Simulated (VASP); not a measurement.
A run of VASP 6.6.1:

INCAR

```
SYSTEM = Al8H
  ALGO = Normal
  DIPOL = 0.5 0.5 0.295
  EDIFF = 1E-6
  ENCUT = 520
  GGA = PE
  IDIPOL = 3
  ISIF = 2
  ISMEAR = 0
  LASPH = .TRUE.
  LCHARG = .TRUE.
  LDIPOL = .TRUE.
  LELF = .TRUE.
  LREAL = Auto
  LVACPOTAV = .TRUE.
  LVHAR = .TRUE.
  LWAVE = .FALSE.
  NBANDS = 40
  NELM = 100
  PREC = Accurate
  SIGMA = 0.1
```

Contents of KPOINTS:

```
k-points
0
G
  5 4 1
  0 0 0
```

POSCAR

```
Al8H
1.0
    5.7135165837      0.0000000000      0.0000000000
    0.0000000000      8.0801326415      0.0000000000
    0.0000000000      0.0000000000     22.2432786975
Al H
16 2
Direct
    0.2500000000      0.2500000000      0.1798296040
    0.2500000000      0.7500000000      0.1798296040
    0.7500000000      0.2500000000      0.1798296040
    0.7500000000      0.7500000000      0.1798296040
    0.0000000000      0.0000000000      0.2440458181
    0.0000000000      0.5000000000      0.2440458181
    0.5000000000      0.0000000000      0.2440458181
    0.5000000000      0.5000000000      0.2440458181
    0.2500000000      0.2500000000      0.3102598702
    0.2500000000      0.7500000000      0.3102598702
    0.7500000000      0.2500000000      0.3102598702
    0.7500000000      0.7500000000      0.3102598702
    0.0000000000      0.0000000000      0.3705963860
    0.0000000000      0.5000000000      0.3705963860
    0.5000000000      0.0000000000      0.3705963860
    0.5000000000      0.5000000000      0.3705963860
    0.2500000000      0.1355835614      0.4483726897
    0.2500000000      0.3644164386      0.4483726897
```

Potentials or basis: VASP PAW PBE potentials, release 64 (Al, H).

Launch:

```sh
$ cat potpaw_PBE.64/Al/POTCAR potpaw_PBE.64/H/POTCAR > POTCAR
$ mpirun -np 1 vasp_std > vasp.out
```

Hardware: 1 thread of Intel(R) Xeon(R) Platinum 8259CL CPU @ 2.50GHz (Skylake/Cascade Lake) (shared host).

Task: How long does it take, and how much memory?

Result: It took 19 min on 1 thread of Intel(R) Xeon(R) Platinum 8259CL CPU @ 2.50GHz (Skylake/Cascade Lake) (shared host), peak memory 0.89 GiB. Counts: scf iterations 25, k points 9.
